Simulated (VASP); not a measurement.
# CoSi2 (MoSi2 type) (I4/mmm) in VASP: notebook

CoSi2 (MoSi2 type) is run at these levels: PBE; tasks: single point.

Program: VASP 6.6.1. These are calculated values, not measurements. Logs are shortened: lines on timing, memory, paths and dates and some standing lists are left out, and cuts for length are marked.

## 1. The cell of the first run

Symmetry: I4/mmm, No. 139, tetragonal system. The conventional cell has a = 2.641 Å, b = 2.641 Å, c = 6.416 Å, α = 90.00°, β = 90.00°, γ = 90.00°. Within 2.8 Å of Co (site symmetry 4/mmm) lie 10 Si at 2.15 Å and 4 Co at 2.64 Å. Within 2.8 Å of Si (site symmetry 4mm) lie 9 Si at 2.11 to 2.64 Å and 5 Co at 2.15 Å.

## 2. Single point, PBE (7.46 Å³/atom)

File POSCAR:

```
CoSi2
1.0
   -1.3207375311      1.3207375311      3.2081291449
    1.3207375311     -1.3207375311      3.2081291449
    1.3207375311      1.3207375311     -3.2081291449
Co Si
1 2
Direct
    0.0000000000      0.0000000000      0.0000000000
    0.3355605163      0.3355605163      0.0000000000
   -0.3355605163     -0.3355605163      0.0000000000
```

File INCAR.step1:

```
SYSTEM = CoSi2
PREC = Accurate ; ENCUT = 520
EDIFF = 1E-6 ; ISMEAR = -1
SIGMA = 0.05 ; LREAL = .FALSE.
LASPH = .TRUE. ; NELM = 80
ALGO = Normal ; ISIF = 2
LWAVE = .FALSE. ; LCHARG = .TRUE.
LMAXMIX = 4 ; GGA = PE
NBANDS = 16
```

File KPOINTS.step1:

```
regular mesh
0
G
  14 14 14
  0 0 0
```

File INCAR.step2:

```
SYSTEM = CoSi2
PREC = Accurate ; ENCUT = 520
EDIFF = 1E-6 ; ISMEAR = -5
SIGMA = 0.05 ; LREAL = .FALSE.
LASPH = .TRUE. ; NELM = 80
ALGO = Normal ; ISIF = 2
LWAVE = .FALSE. ; LCHARG = .FALSE.
LMAXMIX = 4 ; GGA = PE
LORBIT = 11 ; NEDOS = 1001
ICHARG = 11
```

File KPOINTS.step2:

```
regular mesh
0
G
  21 21 21
  0 0 0
```

Potentials or basis: VASP PAW PBE potentials, release 64 (Co, Si).

Command:

```
cat potpaw_PBE.64/Co/POTCAR potpaw_PBE.64/Si/POTCAR > POTCAR
cp INCAR.step1 INCAR
cp KPOINTS.step1 KPOINTS
mpirun -np 1 vasp_std > vasp.out
cp INCAR.step2 INCAR
cp KPOINTS.step2 KPOINTS
mpirun -np 1 vasp_std > vasp.out
```

OUTCAR:

```text
SYSTEM = CoSi2
   PREC = Accurate
   ENCUT = 520
   EDIFF = 1E-6
   ISMEAR = -5
   LREAL = .FALSE.
   LASPH = .TRUE.
   NELM = 80
   ISIF = 2
   GGA = PE
   LORBIT = 11
   ICHARG = 11

 ion  position               nearest neighbor table
   1  0.000  0.000  0.000-   3 2.15   3 2.15   3 2.15   2 2.15   3 2.15   2 2.15   2 2.15   2 2.15
                             2 2.15   3 2.15
   2  0.336  0.336  0.000-   3 2.11   1 2.15   1 2.15   1 2.15   1 2.15   1 2.15   3 2.17   3 2.17
                             3 2.17   3 2.17
   3  0.664  0.664  0.000-   2 2.11   1 2.15   1 2.15   1 2.15   1 2.15   1 2.15   2 2.17   2 2.17
                             2 2.17   2 2.17

  LATTYP: Found a body centered tetragonal cell.
 ALAT       =     2.6414750622
 C/A-ratio  =     2.4290436740

  Lattice vectors:

 A1 = (  -1.3207375311,   1.3207375311,   3.2081291449)
 A2 = (   1.3207375311,  -1.3207375311,   3.2081291449)
 A3 = (   1.3207375311,   1.3207375311,  -3.2081291449)

Analysis of symmetry for initial positions (statically):
=====================================================================
 Subroutine PRICEL returns:
 Original cell was already a primitive cell.

 Routine SETGRP: Setting up the symmetry group for a
 body centered tetragonal supercell.

 Subroutine GETGRP returns: Found 16 space group operations
 (whereof 16 operations were pure point group operations)
 out of a pool of 16 trial point group operations.

The static configuration has the point symmetry D_4h.

Analysis of symmetry for dynamics (positions and initial velocities):
=====================================================================
 Subroutine PRICEL returns:
 Original cell was already a primitive cell.

 Routine SETGRP: Setting up the symmetry group for a
 body centered tetragonal supercell.

 Subroutine GETGRP returns: Found 16 space group operations
 (whereof 16 operations were pure point group operations)
 out of a pool of 16 trial point group operations.

The dynamic configuration has the point symmetry D_4h.

 Subroutine INISYM returns: Found 16 space group operations
 (whereof 16 operations are pure point group operations),
 and found     1 'primitive' translations

----------------------------------------------------------------------------------------

                                     Primitive cell

  volume of cell :      22.3844

  direct lattice vectors                    reciprocal lattice vectors
    -1.320737531  1.320737531  3.208129145     0.000000000  0.378576355  0.155854075
     1.320737531 -1.320737531  3.208129145     0.378576355  0.000000000  0.155854075
     1.320737531  1.320737531 -3.208129145     0.378576355  0.378576355  0.000000000

  length of vectors
     3.712248357  3.712248357  3.712248357     0.409402673  0.409402673  0.535387815

  position of ions in fractional coordinates (direct lattice)
     0.000000000  0.000000000  0.000000000
     0.335560516  0.335560516  0.000000000
     0.664439484  0.664439484  0.000000000

  ion indices of the primitive-cell ions
   primitive index   ion index
                 1           1
                 2           2
                 3           3

----------------------------------------------------------------------------------------

 KPOINTS: regular mesh

Automatic generation of k-mesh.
 Grid dimensions read from file:
 generate k-points for:   21   21   21

 Generating k-lattice:

  Cartesian coordinates                     Fractional coordinates (reciprocal lattice)
     0.000000000  0.018027445  0.007421623     0.047619048  0.000000000  0.000000000
     0.018027445  0.000000000  0.007421623     0.000000000  0.047619048  0.000000000
     0.018027445  0.018027445  0.000000000     0.000000000  0.000000000  0.047619048

  Length of vectors
     0.019495365  0.019495365  0.025494658

  Shift w.r.t. Gamma in fractional coordinates (k-lattice)
     0.000000000  0.000000000  0.000000000

 TETIRR: Found  11769 inequivalent tetrahedra from    55566

 Subroutine IBZKPT returns following result:
 ===========================================

 Found    726 irreducible k-points:

 Following reciprocal coordinates:
            Coordinates               Weight
  0.000000  0.000000  0.000000      1.000000
  0.047619  0.000000 -0.000000      8.000000
  0.095238  0.000000  0.000000      8.000000
  0.142857  0.000000 -0.000000      8.000000
  0.190476  0.000000  0.000000      8.000000
  0.238095  0.000000  0.000000      8.000000
[... 16 lines left out ...]
 -0.428571  0.047619 -0.000000     16.000000
 -0.380952  0.047619  0.000000     16.000000
 [... further k-points ...]
   k-points           NKPTS =    726   k-points in BZ     NKDIM =    726   number of bands    NBANDS=     12
   number of dos      NEDOS =   1001   number of ions     NIONS =      3
   total plane-waves  NPLWV =  21952
   dimension x,y,z NGX =    28 NGY =   28 NGZ =   28
   dimension x,y,z NGXF=    56 NGYF=   56 NGZF=   56
   ions per type =               1   2
   NGX,Y,Z   is equivalent  to a cutoff of  12.54, 12.54, 12.54 a.u.
   NGXF,Y,Z  is equivalent  to a cutoff of  25.08, 25.08, 25.08 a.u.
 SYSTEM =  CoSi2
   PREC   = accura    normal or accurate (medium, high low for compatibility)
   ISTART =      0    job   : 0-new  1-cont  2-samecut
   ICHARG =     11    charge: 1-file 2-atom 10-const
   ISPIN  =      1    spin polarized calculation?
   LNONCOLLINEAR =      F non collinear calculations
   LSORBIT =      F    spin-orbit coupling
   LASPH  =      T    aspherical Exc in radial PAW
   ENCUT  =  520.0 eV  38.22 Ry    6.18 a.u.   6.90  6.90  6.90*2*pi/ulx,y,z
   NELM   =     80;   NELMIN=  2; NELMDL=  0     # of ELM steps
   EDIFF  = 0.1E-05   stopping-criterion for ELM
   LREAL  =      F    real-space projection
[... 7 lines left out ...]
   TEBEG  =    0.0;   TEEND  =   0.0 temperature during run
   PSTRESS=    0.0 pullay stress
   NELECT =      17.0000    total number of electrons
   NUPDOWN=      -1.0000    fix difference up-down
   EMIN   =  10.00;   EMAX   =-10.00  energy-range for DOS
   EFERMI =   0.00;   METHOD = LEGACY
   ISMEAR =    -5;   SIGMA  =   0.05  broadening in eV -4-tet -1-fermi 0-gaus
   EFERMI_NEDOS =   21; number of points for ismear=-14 and -15
   IALGO  =     38    algorithm
   IMIX   =      4    mixing-type and parameters
     AMIX     =   0.40;   BMIX     =  1.00
     AMIX_MAG =   1.60;   BMIX_MAG =  1.00
  volume/ion in A,a.u.               =       7.46        50.35
  Fermi-wavevector in a.u.,A,eV,Ry     =   1.493629  2.822550 30.353628  2.230929
  Thomas-Fermi vector in A             =   2.606005
   LORBIT       =     11    0 simple, 1 ext, 2 COOP (PROOUT), +10 PAW based schemes
   GGA     = PE    functional components
   LHFCALC =     F    Hartree Fock is set to
   AEXX    =    0.0000 exact exchange contribution
   IVDW    =     0    specifies the selected vdW correction
   LEPSILON=     F    determine dielectric tensor
   LRPA    =     F    only Hartree local field effects (RPA)
 non-spin polarized calculation
 Fermi weights with tetrahedron method with Bloechl corrections
  energy-cutoff  :      520.00
  volume of cell :       22.38
 maximum number of plane-waves:       616

 number of electron      17.0000003 magnetization

 Free energy of the ion-electron system (eV)
  ---------------------------------------------------
  ext. energy  EPLUGINS =         0.00000000
  ---------------------------------------------------
  free energy    TOTEN  =       -11.73601286 eV

  energy without entropy =      -11.73601286  energy(sigma->0) =      -11.73601286

 E-fermi :  20.9915     XC(G=0): -14.6295

 val. band max:       21.0341170761   @ k =  -0.4286   0.2381   0.0952
 cond. band min:      20.9589296826   @ k =  -0.3333   0.3333   0.0476
 fundamental gap:     -0.0751873936
 Fermi energy:        20.9914904668

 k-point     1 :       0.0000    0.0000    0.0000
  band No.  band energies     occupation
      1       0.9059      2.00000
      2      10.8640      2.00000
      3      14.6537      2.00000
      4      15.4597      2.00000
      5      15.5678      2.00000
      6      15.5678      2.00000
      7      17.4979      2.00000
      8      21.2902      0.00000
      9      21.8345      0.00000
     10      24.4121      0.00000
     11      24.4182      0.00000
     12      24.4231      0.00000

 k-point     2 :       0.0476    0.0000   -0.0000
  band No.  band energies     occupation
      1       0.9625      2.00000
      2      10.8695      2.00000
      3      14.6462      2.00000
      4      15.1894      2.00000
      5      15.5882      2.00000
      6      15.7190      2.00000
      7      17.4373      2.00000
      8      21.2767      0.00000
      9      21.7409      0.00000
     10      24.0466      0.00000
     11      24.1509      0.00000
     12      24.7212      0.00000

 k-point     3 :       0.0952    0.0000    0.0000
  band No.  band energies     occupation
      1       1.1320      2.00000
      2      10.8855      2.00000
      3      14.5689      2.00000
      4      14.8103      2.00000
      5      15.6481      2.00000
      6      15.7911      2.00000
      7      17.2692      2.00000
      8      21.1708      0.04091
      9      21.5700      0.00000
     10      23.6429      0.00000
     11      23.9942      0.00000
     12      25.0175      0.00000
[... 286 lines left out ...]
 k-point    23 :      -0.4286    0.0476   -0.0000
  band No.  band energies     occupation
      1       5.1343      2.00000
      2       8.2507      2.00000
      3      12.4566      2.00000
      4      12.8686      2.00000
      5      15.2838      2.00000
      6      15.5820      2.00000
      7      16.6064      2.00000
      8      19.0836      2.00000
      9      22.0698      0.00000
     10      24.0149      0.00000
     11      24.5227      0.00000
     12      27.1422      0.00000

 k-point    24 :      -0.3810    0.0476    0.0000
  band No.  band energies     occupation
      1       4.2918      2.00000
      2       9.2439      2.00000
      3      12.2570      2.00000
      4      13.2631      2.00000
      5      15.3410      2.00000
      6      15.6875      2.00000
      7      16.4943      2.00000
      8      19.1516      2.00000
      9      22.0737      0.00000
     10      23.6720      0.00000
     11      24.3624      0.00000
     12      27.5119      0.00000

 [... further k-points ...]

------------------------ aborting loop because EDIFF is reached ----------------------------------------

  FORCE on cell =-STRESS in cart. coord.  units (eV):
  Direction    XX          YY          ZZ          XY          YZ          ZX
  --------------------------------------------------------------------------------------
  -------------------------------------------------------------------------------------
  Total       32.1608234     32.1608234     32.1068720      0.0000000      0.0000000      0.0000000
  in kB     2301.9340087   2301.9340087   2298.0724013      0.0000000      0.0000000      0.0000000
  external PRESSURE =    2300.6468062 kB  Pullay stress =       0.0000000 kB

 VOLUME and BASIS-vectors are now :
 -----------------------------------------------------------------------------
  energy-cutoff  :      520.00
  volume of cell :       22.38
      direct lattice vectors                 reciprocal lattice vectors
    -1.320737531  1.320737531  3.208129145     0.000000000  0.378576355  0.155854075
     1.320737531 -1.320737531  3.208129145     0.378576355  0.000000000  0.155854075
     1.320737531  1.320737531 -3.208129145     0.378576355  0.378576355  0.000000000

 POSITION                                       TOTAL-FORCE (eV/Angst)
 -----------------------------------------------------------------------------------
      0.00000      0.00000      0.00000        -0.000000     -0.000000      0.000000
      0.00000      0.00000      2.15304         0.000000      0.000000     -0.030041
      0.00000      0.00000      4.26322         0.000000      0.000000      0.030041
 -----------------------------------------------------------------------------------
    total drift:                                0.000000     -0.000000      0.000000

  FREE ENERGIE OF THE ION-ELECTRON SYSTEM (eV)
  ---------------------------------------------------
  free  energy   TOTEN  =       -11.7360128620 eV

  energy  without entropy=      -11.7360128620  energy(sigma->0) =      -11.73601286

 total charge

# of ion       s       p       d       tot
------------------------------------------
    1        0.669   1.134   8.160   9.963
    2        0.792   1.280   0.000   2.073
    3        0.792   1.280   0.000   2.073
--------------------------------------------------
tot          2.253   3.695   8.160  14.108
```

Wall time 2.6 min (1 thread of AMD EPYC 9R45 (Zen 5), shared host); peak memory 0.3 GiB.

What came out:

```yaml
Valence_electrons_inside_the_program's_atomic_spheres: Co 9.96; Si 2.07
```

Levels at points of the mesh, in eV from the Fermi level:
| k point | band 4 | band 5 | band 6 | band 7 | band 8 | band 9 | band 10 | band 11 | band 12 |
| --- | --- | --- | --- | --- | --- | --- | --- | --- | --- |
| (0.00, 0.00, 0.00) | -5.53 | -5.42 | -5.42 | -3.49 | 0.30 | 0.84 | 3.42 | 3.43 | 3.43 |

Caveat: the run has no spin polarisation; tetrahedron occupations give inexact forces and stress in metals.

## 3. Single point, PBE (7.46 Å³/atom)

POSCAR is that of step 2.

File INCAR.step1:

```
PREC = Accurate
ENCUT = 520
EDIFF = 1E-7
ISMEAR = -1
SIGMA = 0.05
LREAL = False
LASPH = True
NELM = 80
ALGO = Normal
ISIF = 2
LWAVE = False
LCHARG = True
LMAXMIX = 4
GGA = PE
NBANDS = 16
```

File KPOINTS.step1:

```
regular mesh
0
Gamma
  14 14 14
```

File INCAR.step2:

```
PREC = Accurate
ENCUT = 520
EDIFF = 1E-7
ISMEAR = -5
SIGMA = 0.05
LREAL = False
LASPH = True
NELM = 80
ALGO = Normal
ISIF = 2
LWAVE = False
LCHARG = False
LMAXMIX = 4
GGA = PE
LORBIT = 11
NEDOS = 2001
ICHARG = 11
```

File KPOINTS.step2:

```
regular mesh
0
Gamma
  21 21 21
```

Potentials or basis: VASP PAW PBE potentials, release 64 (Co, Si).

Command:

```
cat potpaw_PBE.64/Co/POTCAR potpaw_PBE.64/Si/POTCAR > POTCAR
cp INCAR.step1 INCAR
cp KPOINTS.step1 KPOINTS
mpirun -np 1 vasp_std > vasp.out
cp INCAR.step2 INCAR
cp KPOINTS.step2 KPOINTS
mpirun -np 1 vasp_std > vasp.out
```

It took 2.9 min on 1 thread of AMD EPYC 9R45 (Zen 5), shared host; peak memory 0.3 GiB.

Results (log left out):

- Valence electrons inside the program's atomic spheres: Co 9.96; Si 2.07

Levels at points of the mesh, in eV from the Fermi level:
| k point | band 5 | band 6 | band 7 | band 8 | band 9 | band 10 | band 11 | band 12 |
| --- | --- | --- | --- | --- | --- | --- | --- | --- |
| (0.00, 0.00, 0.00) | -5.42 | -5.42 | -3.49 | 0.30 | 0.84 | 3.42 | 3.43 | 3.43 |

Caveat: the run has no spin polarisation; tetrahedron occupations give inexact forces and stress in metals.
